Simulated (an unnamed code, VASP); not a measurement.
**OsCl in VASP and in the unnamed code**

```
Os Cl
1.0
     2.85750    0.00000    0.00000
    -1.42875    2.47467    0.00000
     0.00000    0.00000    4.28789
Os Cl
1 1
Direct
  0.00000 0.00000 0.00000
  0.66667 0.33333 0.50000
```

Alike in both runs: functional PBE; k mesh 24 × 24 × 14; occupations gaussian, width 0.1 eV; no spin polarisation.

The unnamed code relaxed the structure, and its values are those at the end. VASP's run is a single point on that final structure, the one shown.

```csv
,VASP,unnamed code
version,VASP 6.6.1,unnamed code
potentials or method,"VASP PAW PBE potentials, release 64 (Os, Cl)","scalar-relativistic, plane waves, PAW"
plane-wave cutoff (eV),520,420
valence electrons in the cell,15,23
```

|  | VASP | unnamed code | unnamed code less VASP |
| --- | --- | --- | --- |
| gap on the k mesh at the Fermi level (eV) | none | none | - |
| pressure (GPa) | 0.1 | 0.0 | -0.12 |

A gap of «none» marks a metal or a gap that the smearing closes. VASP's potentials hold 15 valence electrons a cell and the unnamed code's 23, so a difference there can come from the potentials and not from the codes.

Neither program's run includes spin-orbit coupling.

How long it took:

- unnamed code: 126 s of wall time on 1 thread of an Arm Neoverse V1, started by `dft run input.yaml --threads 1 --pin off --max-ram 2560MiB --backend cpu --events-out ev --progress --plain --runs-dir out`.

Each run was timed once on a host shared with other jobs, which can slow it. The unnamed code's time covers its whole relaxation, of 5 steps. The unnamed code was a development build.
